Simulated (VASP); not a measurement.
A run of VASP 6.6.1 is set up as follows.

The input INCAR:

```
SYSTEM = Ga2AsP
PREC = Accurate
ENCUT = 520
EDIFF = 1E-6
ISMEAR = 0
SIGMA = 0.02
LREAL = .FALSE.
LASPH = .TRUE.
NELM = 60
ALGO = Normal
ISIF = 2
LWAVE = .FALSE.
LCHARG = .FALSE.
GGA = PE
NBANDS = 26
```

File KPOINTS:

```
regular mesh
0
G
  8 8 6
  0 0 0
```

The input POSCAR:

```
Ga2AsP
1.0
    3.9759869172      0.0000000000      0.0000000000
    0.0000000000      3.9759869172      0.0000000000
    0.0000000000      0.0000000000      5.6254705427
Ga P As
2 1 1
Direct
    0.5000000000      0.0000000000      0.7409492971
    0.0000000000      0.5000000000      0.2590507029
    0.5000000000      0.5000000000      0.5000000000
    0.0000000000      0.0000000000      0.0000000000
```

Potentials or basis: VASP PAW PBE potentials, release 64 (Ga_d, P, As).

Run with:

```bash
$ cat potpaw_PBE.64/Ga_d/POTCAR potpaw_PBE.64/P/POTCAR potpaw_PBE.64/As/POTCAR > POTCAR
$ mpirun -np 1 vasp_std > vasp.out
```

Q: What does it give for the band gap on the k mesh?

A: 0.81 eV.

Q: Predict the largest force.

A: 0.015 eV/Å.

Forces on the atoms (eV/Å):
```
Ga   0.000  0.000 -0.015
Ga   0.000  0.000  0.015
P    0.000  0.000  0.000
As   0.000  0.000  0.000
```

A k mesh can miss the band edges.

Timing: the PBE single point behind this (4 atoms in its input) took 3.1 min of wall time on one MPI rank of Intel Xeon 8259CL. The host was shared, so the time is rough.
